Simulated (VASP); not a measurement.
# Ti6C in VASP: notebook, part 2 of 2

VASP 6.6.1. Earlier steps stand in the parts before.

## 3. Relaxation of the atoms, PBE

Input file INCAR:

```
PREC = Accurate ; ENCUT = 520
EDIFF = 1E-7 ; ISMEAR = 0
SIGMA = 0.1 ; LREAL = False
LASPH = True ; NELM = 120
ALGO = Normal ; ISIF = 2
LWAVE = False ; LCHARG = False
LDIPOL = True ; IDIPOL = 3
DIPOL = 0.5 0.5 0.364 ; GGA = PE
IBRION = 2 ; NSW = 36
EDIFFG = -0.025 ; GGA_COMPAT = False
NELMIN = 4 ; NELMDL = -8
KPAR = 4
```

Input file KPOINTS:

```
regular mesh
0
Gamma
  9 6 1
```

Input file POSCAR:

```
Ti6C
1.0
    2.8319727860      0.0000000000      0.0000000000
    0.0000000000      4.5793473380      0.0000000000
    0.0000000000      0.0000000000     22.0506909065
Ti C
6 1
Selective dynamics
Direct
    0.5000000000      0.0000000000      0.1814002118  F F F
    0.0000000000      0.5000000000      0.2413504290  F F F
    0.5000000000      0.0000000000      0.3013006462  F F F
    0.5000000000      0.5000000000      0.3625816208  F F F
    0.0000000000      0.0000000000      0.4208167734  F F F
    0.5000000000      0.5000000000      0.4784743912  F F F
    0.6666666667      0.5000000000      0.5626814891  F F T
```

Potentials or basis: VASP PAW PBE potentials, release 64 (Ti_sv, C).

The run is started by

```bash
$ cat potpaw_PBE.64/Ti_sv/POTCAR potpaw_PBE.64/C/POTCAR > POTCAR
$ mpirun -np 4 vasp_std > vasp.out
```

OUTCAR:

```text
PREC = Accurate
   ENCUT = 520
   EDIFF = 1E-7
   ISMEAR = 0
   LREAL = False
   LASPH = True
   NELM = 120
   ISIF = 2
   GGA = PE
   IBRION = 2
   NSW = 36
   EDIFFG = -0.025
   NELMIN = 4
   NELMDL = -8

 ion  position               nearest neighbor table
   1  0.500  0.000  0.181-   3 2.64
   2  0.000  0.500  0.241-
   3  0.500  0.000  0.301-   1 2.64   4 2.66   4 2.66
   4  0.500  0.500  0.363-   6 2.56   3 2.66   3 2.66
   5  0.000  0.000  0.421-
   6  0.500  0.500  0.478-   7 1.92   4 2.56
   7  0.667  0.500  0.563-   6 1.92

  LATTYP: Found a simple orthorhombic cell.
 ALAT       =     2.8319727860
 B/A-ratio  =     1.6170167173
 C/A-ratio  =     7.7863357358

  Lattice vectors:

 A1 = (   2.8319727860,   0.0000000000,   0.0000000000)
 A2 = (   0.0000000000,   4.5793473380,   0.0000000000)
 A3 = (   0.0000000000,   0.0000000000,  22.0506909065)

Analysis of symmetry for initial positions (statically):
=====================================================================
 Subroutine PRICEL returns:
 Original cell was already a primitive cell.

 Routine SETGRP: Setting up the symmetry group for a
 simple orthorhombic supercell.

 Subroutine GETGRP returns: Found  2 space group operations
 (whereof  2 operations were pure point group operations)
 out of a pool of  8 trial point group operations.

The static configuration has the point symmetry C_1h.

Analysis of symmetry for dynamics (positions and initial velocities):
=====================================================================
 Subroutine PRICEL returns:
 Original cell was already a primitive cell.

 Routine SETGRP: Setting up the symmetry group for a
 simple orthorhombic supercell.

 Subroutine GETGRP returns: Found  2 space group operations
[... 152 lines left out ...]
   LRPA    =     F    only Hartree local field effects (RPA)
 conjugate gradient relaxation of ions
 non-spin polarized calculation
 Gauss-broadening in eV      SIGMA  =   0.10
  energy-cutoff  :      520.00
  volume of cell :      285.97
 maximum number of plane-waves:      7748
 NGX is ok and might be reduce to    24

 dipolmoment           0.000000      0.000000     -0.109703 electrons x Angstroem

--------------------------------------- Ionic step        1  -------------------------------------------

 number of electron      75.9999999 magnetization

 Free energy of the ion-electron system (eV)
  ---------------------------------------------------
  ext. energy  EPLUGINS =         0.00000000
  ---------------------------------------------------
  free energy    TOTEN  =       -48.38533627 eV

  energy without entropy =      -48.32846318  energy(sigma->0) =      -48.35689973

------------------------ aborting loop because EDIFF is reached ----------------------------------------

  FORCE on cell =-STRESS in cart. coord.  units (eV):
  Direction    XX          YY          ZZ          XY          YZ          ZX
  --------------------------------------------------------------------------------------
  -------------------------------------------------------------------------------------
  Total       -2.8402311     -4.0947203     -2.6479617      0.0000000      0.0000000      1.9629875
  in kB      -15.9129023    -22.9414021    -14.8356784      0.0000000      0.0000000     10.9979886
  external PRESSURE =     -17.8966609 kB  Pullay stress =       0.0000000 kB
[... 69 lines left out ...]
--------------------------------------- Ionic step        3  -------------------------------------------

 number of electron      75.9999999 magnetization

 dipolmoment           0.000000      0.000000      0.246045 electrons x Angstroem

 Free energy of the ion-electron system (eV)
  ---------------------------------------------------
  ext. energy  EPLUGINS =         0.00000000
  ---------------------------------------------------
  free energy    TOTEN  =       -48.42070396 eV

  energy without entropy =      -48.36474063  energy(sigma->0) =      -48.39272230

 E-fermi :   0.0378     XC(G=0):  -5.5394

 val. band max:        0.0354443514   @ k =   0.1111   0.1667   0.0000
 cond. band min:       0.0611424108   @ k =   0.2222   0.1667   0.0000
 fundamental gap:      0.0256980595
 Fermi energy:         0.0377863393

 k-point     1 :       0.0000    0.0000    0.0000
  band No.  band energies     occupation
      1     -56.9279      2.00000
      2     -56.8277      2.00000
      3     -56.8114      2.00000
      4     -56.5535      2.00000
      5     -56.4488      2.00000
      6     -55.9316      2.00000
[... 949 lines left out ...]
     44       1.0584      0.00000
     45       1.1060      0.00000

------------------------ aborting loop because EDIFF is reached ----------------------------------------

 vacuum level on the upper side and lower side of the slab       (xc-potential included)         1.558        -1.843

  FORCE on cell =-STRESS in cart. coord.  units (eV):
  Direction    XX          YY          ZZ          XY          YZ          ZX
  --------------------------------------------------------------------------------------
  -------------------------------------------------------------------------------------
  Total       -2.3690926     -3.8390394     -0.9788987      0.0000000      0.0000000      2.6354521
  in kB      -13.2732649    -21.5089042     -5.4844549      0.0000000      0.0000000     14.7655917
  external PRESSURE =     -13.4222080 kB  Pullay stress =       0.0000000 kB
[... 22 lines left out ...]
  FREE ENERGIE OF THE ION-ELECTRON SYSTEM (eV)
  ---------------------------------------------------
  free  energy   TOTEN  =       -48.4207039606 eV

  energy  without entropy=      -48.3647406309  energy(sigma->0) =      -48.39272230

 reached required accuracy - stopping structural energy minimisation

 vacuum level on the upper side and lower side of the slab         6.781         3.295
```

OSZICAR:

```text
N       E                     dE             d eps       ncg     rms          rms(c)
DAV:   1     0.954410184452E+03    0.95441E+03   -0.41124E+04  2040   0.172E+03
DAV:   2     0.824384154788E+02   -0.87197E+03   -0.85884E+03  1861   0.543E+02
DAV:   3    -0.326459271073E+02   -0.11508E+03   -0.11190E+03  2904   0.171E+02
[... 84 lines left out ...]
DAV:  20    -0.484207026080E+02   -0.10183E-05   -0.57255E-08  1196   0.106E-03    0.163E-04
DAV:  21    -0.484207033881E+02   -0.78007E-06   -0.42525E-08  1165   0.867E-04    0.297E-04
DAV:  22    -0.484207037221E+02   -0.33406E-06   -0.22799E-08  1152   0.647E-04    0.386E-04
DAV:  23    -0.484207038954E+02   -0.17328E-06   -0.15467E-08  1107   0.543E-04    0.304E-04
DAV:  24    -0.484207039606E+02   -0.65153E-07   -0.96996E-09  1097   0.364E-04
   3 F= -.48420704E+02 E0= -.48392722E+02  d E =-.353677E-01
```

CONTCAR:

```text
Ti6C
   1.00000000000000
     2.8319727860000001    0.0000000000000000    0.0000000000000000
     0.0000000000000000    4.5793473379999998    0.0000000000000000
     0.0000000000000000    0.0000000000000000   22.0506909065000016
  Ti              C
     6     1
Selective dynamics
Direct
     0.5000000000000000    0.0000000000000000    0.1814002118000033   F   F   F
     0.0000000000000000    0.5000000000000000    0.2413504290000006   F   F   F
     0.5000000000000000    0.0000000000000000    0.3013006461999979   F   F   F
     0.5000000000000000    0.5000000000000000    0.3625816208000003   F   F   F
     0.0000000000000000    0.0000000000000000    0.4208167733999986   F   F   F
     0.5000000000000000    0.5000000000000000    0.4784743912000025   F   F   F
     0.6666666667000030    0.5000000000000000    0.5591551333921936   F   F   T

  0.00000000E+00  0.00000000E+00  0.00000000E+00
  0.00000000E+00  0.00000000E+00  0.00000000E+00
  0.00000000E+00  0.00000000E+00  0.00000000E+00
  0.00000000E+00  0.00000000E+00  0.00000000E+00
  0.00000000E+00  0.00000000E+00  0.00000000E+00
  0.00000000E+00  0.00000000E+00  0.00000000E+00
  0.00000000E+00  0.00000000E+00  0.00000000E+00
```

It took 7.2 min on 4 MPI ranks of Intel Xeon Platinum 8488C (Sapphire Rapids), shared host; peak memory 0.5 GiB.

Results:

```
Free energy               : -48.4207 eV
Energy gained by relaxing : 5.1 meV/atom
Ionic steps               : 3
Band gap on the k mesh    : zero (bands 38 and 39 overlap by 0.28 eV)
```

Step by step:
```
step  energy change (eV)  largest force on free atoms (eV/Å)  pressure (GPa)
   1              0.0000                              0.8629           -1.79
   2             -0.0273                              0.4363           -1.56
   3             -0.0354                              0.0028           -1.34
```

Final structure:
```yaml
crystal:
  lattice:
    - [2.83197, 0.00000, 0.00000]
    - [0.00000, 4.57935, 0.00000]
    - [0.00000, 0.00000, 22.05069]
  atoms:
    - { symbol: Ti, position: [0.50000, 0.00000, 0.18140] }
    - { symbol: Ti, position: [0.00000, 0.50000, 0.24135] }
    - { symbol: Ti, position: [0.50000, 0.00000, 0.30130] }
    - { symbol: Ti, position: [0.50000, 0.50000, 0.36258] }
    - { symbol: Ti, position: [0.00000, 0.00000, 0.42082] }
    - { symbol: Ti, position: [0.50000, 0.50000, 0.47847] }
    - { symbol: C, position: [0.66667, 0.50000, 0.55916] }
```

Levels at points of the mesh, in eV from the Fermi level:
```csv
k point,band 36,band 37,band 38,band 39,band 40,band 41
"(0.00, 0.00, 0.00)",-0.29,-0.25,-0.06,0.24,0.27,0.39
"(0.00, 0.50, 0.00)",-0.27,-0.25,0.14,0.21,0.28,0.35
```

## 4. Relaxation of the atoms, PBE

Input file INCAR:

```
ALGO     = Normal         # electronic algorithm
DIPOL    = 0.5 0.5 0.363
EDIFF    = 1E-7           # SCF threshold, eV
EDIFFG   = -0.025         # ionic threshold
ENCUT    = 520            # plane-wave cutoff, eV
GGA      = PE             # functional
GGA_COMPAT= F            
IBRION   = 2              # ionic algorithm
IDIPOL   = 3            
ISIF     = 2              # what is computed and relaxed
ISMEAR   = 0              # smearing method
KPAR     = 4            
LASPH    = T              # aspherical terms in the spheres
LCHARG   = F              # write CHGCAR
LDIPOL   = T            
LREAL    = F              # projectors in reciprocal space
LWAVE    = F              # write WAVECAR
NELM     = 120            # most SCF steps
NELMDL   = -8           
NELMIN   = 4            
NSW      = 36             # ionic steps
PREC     = Accurate       # precision mode
SIGMA    = 0.1            # smearing width, eV
```

Input file KPOINTS:

```
k-points
0
Gamma
  9 6 1
```

POSCAR, as its differences from that of step 3:

```diff
@@ -15,2 +15,2 @@
     0.5000000000      0.5000000000      0.4784743912  F F F
-    0.6666666667      0.5000000000      0.5626814891  F F T
+    0.5000000000      0.7000000000      0.5563324817  F F T
```

The run is started by

```bash
$ cat potpaw_PBE.64/Ti_sv/POTCAR potpaw_PBE.64/C/POTCAR > POTCAR
$ mpirun -np 4 vasp_std > vasp.out
```

Wall time 12 min (4 MPI ranks of Intel Xeon Platinum 8175M at 2.50GHz (Skylake/Cascade Lake), shared host); peak memory 0.53 GiB.

Results (log left out):

* Free energy: -48.5155 eV
* Energy gained by relaxing: 14.3 meV/atom
* Ionic steps: 4
* Band gap on the k mesh: zero (bands 38 and 39 overlap by 0.24 eV)

Step by step:
```csv
step,energy change (eV),largest force on free atoms (eV/Å),pressure (GPa)
1,0.0000,1.2537,-1.99
2,-0.0638,0.8325,-1.73
3,-0.1000,0.0432,-1.27
4,-0.1001,0.0086,-1.30
```

Final structure:
```
Ti C
1.0
     2.83197    0.00000    0.00000
     0.00000    4.57935    0.00000
     0.00000    0.00000   22.05069
Ti C
6 1
Direct
  0.50000 0.00000 0.18140
  0.00000 0.50000 0.24135
  0.50000 0.00000 0.30130
  0.50000 0.50000 0.36258
  0.00000 0.00000 0.42082
  0.50000 0.50000 0.47847
  0.50000 0.70000 0.54992
```

Levels at points of the mesh, in eV from the Fermi level:
| k point | band 35 | band 36 | band 37 | band 38 | band 39 | band 40 | band 41 | band 42 |
| --- | --- | --- | --- | --- | --- | --- | --- | --- |
| (0.00, 0.00, 0.00) | -0.64 | -0.31 | -0.14 | -0.02 | 0.18 | 0.23 | 0.46 | 0.80 |
| (0.00, 0.50, 0.00) | -0.47 | -0.29 | -0.27 | 0.09 | 0.23 | 0.31 | 0.36 | 0.52 |

## 5. Overview

```tsv
cell	gap on the mesh (eV)
atoms relaxed, atomic positions A	none
atoms relaxed, atomic positions B	none
atoms relaxed, atomic positions C	none
```

Alike in all rows: task relaxation of the atoms; level PBE; potentials or basis VASP PAW PBE potentials, release 64 (Ti_sv, C); no spin polarisation; k mesh 9 × 6 × 1; cutoff (eV) 520; smearing gaussian 0.1 eV.

Absolute energies hang on the potentials; compare differences alone.

The gap in the log of VASP goes by the Fermi energy; the results here count the filled bands.